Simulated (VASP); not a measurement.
# Au (Fm-3m) in VASP: a series of runs

The runs below take Au through single point, with PBEsol.

Program: VASP 6.6.1. These are calculated values, not measurements. Logs are shortened: lines on timing, memory, paths and dates and some standing lists are left out, and cuts for length are marked.

### 1 The cell of the first run

The structure is cubic, space group Fm-3m (No. 225). Conventional cell: a = 4.078 Å, b = 4.078 Å, c = 4.078 Å, α = 90.00°, β = 90.00°, γ = 90.00°. Within 3.8 Å of Au (site symmetry m-3m) lie 12 Au at 2.88 Å.

### 2 Single point, PBEsol (16.95 Å³/atom)

Contents of INCAR:

```
PREC = Accurate
ENCUT = 500
EDIFF = 1E-6
ISMEAR = 0
SIGMA = 0.05
LREAL = F
LASPH = T
NELM = 120
ALGO = Normal
ISIF = 2
LWAVE = F
LCHARG = T
GGA = PS
LELF = T
LVHAR = T
NBANDS = 12
GGA_COMPAT = F
```

Contents of KPOINTS:

```
regular mesh
0
Gamma
  22 22 22
```

Contents of POSCAR:

```
Au
1.0
    0.0000000000      2.0390000000      2.0390000000
    2.0390000000      0.0000000000      2.0390000000
    2.0390000000      2.0390000000      0.0000000000
Au
1
Direct
    0.0000000000      0.0000000000      0.0000000000
```

Potentials or basis: VASP PAW PBE potentials, release 64 (Au).

The run is started by

```
$ cat potpaw_PBE.64/Au/POTCAR > POTCAR
$ mpirun -np 1 vasp_std > vasp.out
```

OUTCAR:

```text
PREC = Accurate
   ENCUT = 500
   EDIFF = 1E-6
   ISMEAR = 0
   LREAL = F
   LASPH = T
   NELM = 120
   ISIF = 2
   GGA = PS

 ion  position               nearest neighbor table
   1  0.000  0.000  0.000-

  LATTYP: Found a face centered cubic cell.
 ALAT       =     4.0780000000

  Lattice vectors:

 A1 = (   0.0000000000,   2.0390000000,   2.0390000000)
 A2 = (   2.0390000000,   0.0000000000,   2.0390000000)
 A3 = (   2.0390000000,   2.0390000000,   0.0000000000)

Analysis of symmetry for initial positions (statically):
=====================================================================
 Subroutine PRICEL returns:
 Original cell was already a primitive cell.

 Routine SETGRP: Setting up the symmetry group for a
 face centered cubic supercell.

 Subroutine GETGRP returns: Found 48 space group operations
 (whereof 48 operations were pure point group operations)
 out of a pool of 48 trial point group operations.

The static configuration has the point symmetry O_h .

Analysis of symmetry for dynamics (positions and initial velocities):
=====================================================================
 Subroutine PRICEL returns:
 Original cell was already a primitive cell.

 Routine SETGRP: Setting up the symmetry group for a
 face centered cubic supercell.

 Subroutine GETGRP returns: Found 48 space group operations
 (whereof 48 operations were pure point group operations)
 out of a pool of 48 trial point group operations.

The dynamic configuration has the point symmetry O_h .

 Subroutine INISYM returns: Found 48 space group operations
 (whereof 48 operations are pure point group operations),
 and found     1 'primitive' translations

----------------------------------------------------------------------------------------

                                     Primitive cell

  volume of cell :      16.9544

  direct lattice vectors                    reciprocal lattice vectors
     0.000000000  2.039000000  2.039000000    -0.245218244  0.245218244  0.245218244
     2.039000000  0.000000000  2.039000000     0.245218244 -0.245218244  0.245218244
     2.039000000  2.039000000  0.000000000     0.245218244  0.245218244 -0.245218244

  length of vectors
     2.883581454  2.883581454  2.883581454     0.424730458  0.424730458  0.424730458

  position of ions in fractional coordinates (direct lattice)
     0.000000000  0.000000000  0.000000000

  ion indices of the primitive-cell ions
   primitive index   ion index
                 1           1

----------------------------------------------------------------------------------------

 KPOINTS: regular mesh

Automatic generation of k-mesh.
 Grid dimensions read from file:
 generate k-points for:   22   22   22

 Generating k-lattice:

  Cartesian coordinates                     Fractional coordinates (reciprocal lattice)
    -0.011146284  0.011146284  0.011146284     0.045454545  0.000000000  0.000000000
     0.011146284 -0.011146284  0.011146284     0.000000000  0.045454545  0.000000000
     0.011146284  0.011146284 -0.011146284     0.000000000  0.000000000  0.045454545

  Length of vectors
     0.019305930  0.019305930  0.019305930

  Shift w.r.t. Gamma in fractional coordinates (k-lattice)
     0.000000000  0.000000000  0.000000000

 Subroutine IBZKPT returns following result:
 ===========================================

 Found    328 irreducible k-points:

 Following reciprocal coordinates:
            Coordinates               Weight
  0.000000  0.000000  0.000000      1.000000
  0.045455  0.000000  0.000000      8.000000
  0.090909  0.000000  0.000000      8.000000
  0.136364  0.000000  0.000000      8.000000
  0.181818  0.000000  0.000000      8.000000
  0.227273  0.000000  0.000000      8.000000
[... 16 lines left out ...]
  0.500000  0.045455  0.000000     24.000000
 -0.454545  0.045455  0.000000     24.000000
 [... further k-points ...]
   k-points           NKPTS =    328   k-points in BZ     NKDIM =    328   number of bands    NBANDS=     12
   number of dos      NEDOS =    301   number of ions     NIONS =      1
   total plane-waves  NPLWV =  13824
   dimension x,y,z NGX =    24 NGY =   24 NGZ =   24
   dimension x,y,z NGXF=    48 NGYF=   48 NGZF=   48
   ions per type =               1
   NGX,Y,Z   is equivalent  to a cutoff of  13.84, 13.84, 13.84 a.u.
   NGXF,Y,Z  is equivalent  to a cutoff of  27.67, 27.67, 27.67 a.u.
 SYSTEM =  unknown system
   PREC   = accura    normal or accurate (medium, high low for compatibility)
   ISTART =      0    job   : 0-new  1-cont  2-samecut
   ICHARG =      2    charge: 1-file 2-atom 10-const
   ISPIN  =      1    spin polarized calculation?
   LNONCOLLINEAR =      F non collinear calculations
   LSORBIT =      F    spin-orbit coupling
   LASPH  =      T    aspherical Exc in radial PAW
   ENCUT  =  500.0 eV  36.75 Ry    6.06 a.u.   5.26  5.26  5.26*2*pi/ulx,y,z
   NELM   =    120;   NELMIN=  2; NELMDL= -5     # of ELM steps
   EDIFF  = 0.1E-05   stopping-criterion for ELM
   LREAL  =      F    real-space projection
   EDIFFG = 0.1E-04   stopping-criterion for IOM
   NSW    =      0    number of steps for IOM
   IBRION =     -1    ionic relax: 0-MD 1-quasi-New 2-CG
   NFREE  =      0    steps in history (QN), initial steepest desc. (CG)
   ISIF   =      2    stress and relaxation
   ISYM   =      2    0-nonsym 1-usesym 2-fastsym
   POTIM  = 0.5000    time-step for ionic-motion
   TEBEG  =    0.0;   TEEND  =   0.0 temperature during run
   PSTRESS=    0.0 pullay stress
   NELECT =      11.0000    total number of electrons
   NUPDOWN=      -1.0000    fix difference up-down
   EMIN   =  10.00;   EMAX   =-10.00  energy-range for DOS
   EFERMI =   0.00;   METHOD = LEGACY
   ISMEAR =     0;   SIGMA  =   0.05  broadening in eV -4-tet -1-fermi 0-gaus
   EFERMI_NEDOS =   21; number of points for ismear=-14 and -15
   IALGO  =     38    algorithm
   IMIX   =      4    mixing-type and parameters
     AMIX     =   0.40;   BMIX     =  1.00
     AMIX_MAG =   1.60;   BMIX_MAG =  1.00
  volume/ion in A,a.u.               =      16.95       114.41
  Fermi-wavevector in a.u.,A,eV,Ry     =   1.417246  2.678206 27.328466  2.008586
  Thomas-Fermi vector in A             =   2.538496
   LORBIT       =      0    0 simple, 1 ext, 2 COOP (PROOUT), +10 PAW based schemes
   GGA     = PS    functional components
   LHFCALC =     F    Hartree Fock is set to
   AEXX    =    0.0000 exact exchange contribution
   IVDW    =     0    specifies the selected vdW correction
   LEPSILON=     F    determine dielectric tensor
   LRPA    =     F    only Hartree local field effects (RPA)
 non-spin polarized calculation
 Gauss-broadening in eV      SIGMA  =   0.05
  energy-cutoff  :      500.00
  volume of cell :       16.95
 maximum number of plane-waves:       444
 NGX is ok and might be reduce to    24

 number of electron      10.9999999 magnetization

 Free energy of the ion-electron system (eV)
  ---------------------------------------------------
  ext. energy  EPLUGINS =         0.00000000
  ---------------------------------------------------
  free energy    TOTEN  =        -3.92436891 eV

  energy without entropy =       -3.92394693  energy(sigma->0) =       -3.92415792

 E-fermi :   9.3120     XC(G=0): -12.9154

 val. band max:        9.2831374139   @ k =   0.4545   0.4091   0.0000
 cond. band min:       9.3140742525   @ k =  -0.4545   0.0909   0.0455
 fundamental gap:      0.0309368386
 Fermi energy:         9.3120449480

 k-point     1 :       0.0000    0.0000    0.0000
  band No.  band energies     occupation
      1      -0.6114      2.00000
      2       4.6570      2.00000
      3       4.6570      2.00000
      4       4.6570      2.00000
      5       6.2007      2.00000
      6       6.2007      2.00000
      7      23.8573      0.00000
      8      27.8813      0.00000
      9      27.8813      0.00000
     10      27.8813      0.00000
     11      32.7645      0.00000
     12      37.4847      0.00000

 k-point     2 :       0.0455    0.0000    0.0000
  band No.  band energies     occupation
      1      -0.5387      2.00000
      2       4.6322      2.00000
      3       4.6826      2.00000
      4       4.6826      2.00000
      5       6.1886      2.00000
      6       6.1886      2.00000
      7      23.9461      0.00000
      8      27.3804      0.00000
      9      27.9691      0.00000
     10      27.9691      0.00000
     11      33.2182      0.00000
     12      36.4297      0.00000

 k-point     3 :       0.0909    0.0000    0.0000
  band No.  band energies     occupation
      1      -0.3241      2.00000
      2       4.5654      2.00000
      3       4.7531      2.00000
      4       4.7531      2.00000
      5       6.1598      2.00000
      6       6.1598      2.00000
      7      24.1782      0.00000
      8      26.2517      0.00000
      9      28.2231      0.00000
     10      28.2231      0.00000
     11      33.5761      0.00000
     12      35.6608      0.00000

 k-point     4 :       0.1364    0.0000    0.0000
  band No.  band energies     occupation
      1       0.0197      2.00000
      2       4.4793      2.00000
      3       4.8472      2.00000
      4       4.8472      2.00000
      5       6.1377      2.00000
      6       6.1377      2.00000
      7      24.2745      0.00000
      8      25.0815      0.00000
      9      28.6098      0.00000
     10      28.6098      0.00000
     11      32.5048      0.00000
     12      34.8115      0.00000

 k-point     5 :       0.1818    0.0000    0.0000
  band No.  band energies     occupation
      1       0.4658      2.00000
      2       4.4142      2.00000
      3       4.9271      2.00000
      4       4.9271      2.00000
      5       6.1624      2.00000
      6       6.1624      2.00000
      7      23.0669      0.00000
      8      25.0141      0.00000
      9      29.0519      0.00000
     10      29.0519      0.00000
     11      31.4671      0.00000
     12      33.6073      0.00000
[... 228 lines left out ...]
      1       2.0139      2.00000
      2       4.6649      2.00000
      3       4.7585      2.00000
      4       6.1672      2.00000
      5       7.2475      2.00000
      6       7.4237      2.00000
      7      14.9634      0.00000
      8      23.7427      0.00000
      9      26.6621      0.00000
     10      27.3255      0.00000
     11      33.6335      0.00000
     12      33.7372      0.00000

 k-point    22 :       0.4545    0.0455    0.0000
  band No.  band energies     occupation
      1       2.0354      2.00000
      2       4.6089      2.00000
      3       4.6985      2.00000
      4       6.7362      2.00000
      5       7.3816      2.00000
      6       8.0907      2.00000
      7      13.4658      0.00000
      8      23.4898      0.00000
      9      26.3744      0.00000
     10      26.6624      0.00000
     11      34.0469      0.00000
     12      34.2831      0.00000

 k-point    23 :       0.5000    0.0455    0.0000
  band No.  band energies     occupation
      1       2.0375      2.00000
      2       4.5854      2.00000
      3       4.6660      2.00000
      4       6.9970      2.00000
      5       7.4182      2.00000
      6       8.7050      2.00000
      7      12.5133      0.00000
      8      23.3710      0.00000
      9      26.2490      0.00000
     10      26.3383      0.00000
     11      34.3104      0.00000
     12      34.4196      0.00000

 k-point    24 :      -0.4545    0.0455    0.0000
  band No.  band energies     occupation
      1       2.0379      2.00000
      2       4.5965      2.00000
      3       4.6658      2.00000
      4       6.9924      2.00000
      5       7.3482      2.00000
      6       8.5666      2.00000
      7      12.7341      0.00000
      8      23.3922      0.00000
      9      26.1091      0.00000
     10      26.5841      0.00000
     11      34.2317      0.00000
     12      34.3532      0.00000

 [... further k-points ...]

------------------------ aborting loop because EDIFF is reached ----------------------------------------

  FORCE on cell =-STRESS in cart. coord.  units (eV):
  Direction    XX          YY          ZZ          XY          YZ          ZX
  --------------------------------------------------------------------------------------
  -------------------------------------------------------------------------------------
  Total        0.0354756      0.0354756      0.0354756     -0.0000000      0.0000000     -0.0000000
  in kB        3.3524210      3.3524210      3.3524210     -0.0000000      0.0000000     -0.0000000
  external PRESSURE =       3.3524210 kB  Pullay stress =       0.0000000 kB

 VOLUME and BASIS-vectors are now :
 -----------------------------------------------------------------------------
  energy-cutoff  :      500.00
  volume of cell :       16.95
      direct lattice vectors                 reciprocal lattice vectors
     0.000000000  2.039000000  2.039000000    -0.245218244  0.245218244  0.245218244
     2.039000000  0.000000000  2.039000000     0.245218244 -0.245218244  0.245218244
     2.039000000  2.039000000  0.000000000     0.245218244  0.245218244 -0.245218244

 POSITION                                       TOTAL-FORCE (eV/Angst)
 -----------------------------------------------------------------------------------
      0.00000      0.00000      0.00000         0.000000      0.000000      0.000000
 -----------------------------------------------------------------------------------
    total drift:                                0.000000      0.000000     -0.000000

  FREE ENERGIE OF THE ION-ELECTRON SYSTEM (eV)
  ---------------------------------------------------
  free  energy   TOTEN  =        -3.9243689131 eV

  energy  without entropy=       -3.9239469275  energy(sigma->0) =       -3.92415792
```

Run time: 32 s. Hardware: 1 thread of Intel Xeon (Emerald Rapids), shared host; peak memory 0.19 GiB.

Results:

- Free energy: -3.9244 eV
- Pressure: 0.3 GPa
- Band gap on the k mesh: zero (an odd number of electrons rules out a gap without spin polarisation)

Levels at points of the mesh, in eV from the Fermi level:
```csv
k point,band 2,band 3,band 4,band 5,band 6,band 7,band 8,band 9,band 10,band 11
"(0.00, 0.00, 0.00)",-4.66,-4.66,-4.66,-3.11,-3.11,14.55,18.57,18.57,18.57,23.45
"(0.50, 0.00, 0.00)",-4.69,-4.69,-1.90,-1.90,-1.00,3.13,13.99,17.18,17.18,25.02
"(0.50, 0.50, 0.00)",-6.74,-1.94,-1.57,-1.57,0.99,5.84,10.02,10.02,17.27,19.91
```

Caveat: the PAW data sets were made with another functional, which shifts forces and pressure a little; spin-orbit coupling is left out, which moves the levels of the heavy elements.

### 3 Single point, PBEsol (11.87 Å³/atom)

This run uses another cell than the first one, of 11.87 Å³/atom.

Contents of INCAR:

```
SYSTEM = Au
PREC = Accurate
ENCUT = 500
EDIFF = 1E-6
ISMEAR = 0
SIGMA = 0.05
LREAL = .FALSE.
LASPH = .TRUE.
NELM = 120
ALGO = Normal
ISIF = 2
LWAVE = .FALSE.
LCHARG = .FALSE.
GGA = PS
NBANDS = 12
GGA_COMPAT = .FALSE.
```

Contents of KPOINTS:

```
Automatic mesh
0
G
  22 22 22
  0 0 0
```

Contents of POSCAR:

```
Au
1.0
    0.0000000000      1.8104362596      1.8104362596
    1.8104362596      0.0000000000      1.8104362596
    1.8104362596      1.8104362596      0.0000000000
Au
1
Direct
    0.0000000000      0.0000000000      0.0000000000
```

Potentials or basis: VASP PAW PBE potentials, release 64 (Au).

The run is started by

```
$ cat potpaw_PBE.64/Au/POTCAR > POTCAR
$ mpirun -np 1 vasp_std > vasp.out
```

It took 66 s on 1 thread of Intel Xeon 8481C, shared host; peak memory 0.16 GiB.

The run converged. Its results:

- Free energy: -2.0390 eV
- Pressure: 173.1 GPa
- Band gap on the k mesh: zero (an odd number of electrons rules out a gap without spin polarisation)

Levels at points of the mesh, in eV from the Fermi level:
| k point | band 4 | band 5 | band 6 | band 7 | band 8 | band 9 |
| --- | --- | --- | --- | --- | --- | --- |
| (0.00, 0.00, 0.00) | -7.64 | -4.80 | -4.80 | 12.78 | 18.96 | 18.96 |
| (0.50, 0.00, 0.00) | -3.27 | -2.55 | -2.55 | 5.24 | 12.35 | 19.05 |
| (0.50, 0.50, 0.00) | -1.92 | -1.92 | -0.47 | 9.11 | 10.47 | 10.47 |

Caveat: the cell stands under pressure; the PAW data sets were made with another functional, which shifts forces and pressure a little; spin-orbit coupling is left out, which moves the levels of the heavy elements.

### 4 Single point, PBEsol (16.11 Å³/atom)

This run uses another cell than the first one, of 16.11 Å³/atom.

Contents of INCAR:

```
ALGO     = Normal         # electronic algorithm
EDIFF    = 1E-6           # SCF threshold, eV
ENCUT    = 500            # plane-wave cutoff, eV
GGA      = PS             # functional
GGA_COMPAT= F            
ISIF     = 2              # what is computed and relaxed
ISMEAR   = 0              # smearing method
LASPH    = T              # aspherical terms in the spheres
LCHARG   = F              # write CHGCAR
LREAL    = F              # projectors in reciprocal space
LWAVE    = F              # write WAVECAR
NBANDS   = 12             # bands
NELM     = 120            # most SCF steps
PREC     = Accurate       # precision mode
SIGMA    = 0.05           # smearing width, eV
```

Contents of KPOINTS:

```
k-points
0
Gamma
  22 22 22
```

Contents of POSCAR:

```
Au
1.0
    0.0000000000      2.0044340003      2.0044340003
    2.0044340003      0.0000000000      2.0044340003
    2.0044340003      2.0044340003      0.0000000000
Au
1
Direct
    0.0000000000      0.0000000000      0.0000000000
```

The run is started by

```
$ cat potpaw_PBE.64/Au/POTCAR > POTCAR
$ mpirun -np 1 vasp_std > vasp.out
```

Run time: 21 s. Hardware: 1 thread of Intel Xeon 8481C, shared host; peak memory 0.19 GiB.

It converged, with:

```yaml
Free_energy: -3.8957 eV
Pressure: 10.9 GPa
Band_gap_on_the_k_mesh: zero (an odd number of electrons rules out a gap without spin polarisation)
```

Levels at points of the mesh, in eV from the Fermi level:
```tsv
k point	band 3	band 4	band 5	band 6	band 7	band 8	band 9	band 10
(0.00, 0.00, 0.00)	-4.97	-4.97	-3.28	-3.28	14.44	18.76	18.76	18.76
(0.50, 0.00, 0.00)	-5.01	-1.95	-1.95	-1.27	3.40	13.89	17.54	17.54
(0.50, 0.50, 0.00)	-1.99	-1.59	-1.59	0.82	6.25	10.14	10.14	17.82
```

Caveat: the cell stands under pressure; the PAW data sets were made with another functional, which shifts forces and pressure a little; spin-orbit coupling is left out, which moves the levels of the heavy elements.

### 5 Overview

| cell | gap on the mesh (eV) | pressure (GPa) |
| --- | --- | --- |
| a = 2.884 Å, angles 60.0°, 1 atom | none | 0.3 |
| a = 2.560 Å, angles 60.0°, 1 atom | none | 173.1 |
| a = 2.835 Å, angles 60.0°, 1 atom | none | 10.9 |

Alike in all rows: task single point; level PBEsol; potentials or basis VASP PAW PBE potentials, release 64 (Au); no spin polarisation; k mesh 22 × 22 × 22; cutoff (eV) 500; smearing gaussian 0.05 eV.

Caveats: the PAW data sets were made with another functional, which shifts forces and pressure a little; spin-orbit coupling is left out, which moves the levels of the heavy elements; the cell stands under pressure (at least some runs).

Absolute energies hang on the potentials; compare differences alone.

The gap in the log of VASP goes by the Fermi energy; the results here count the filled bands.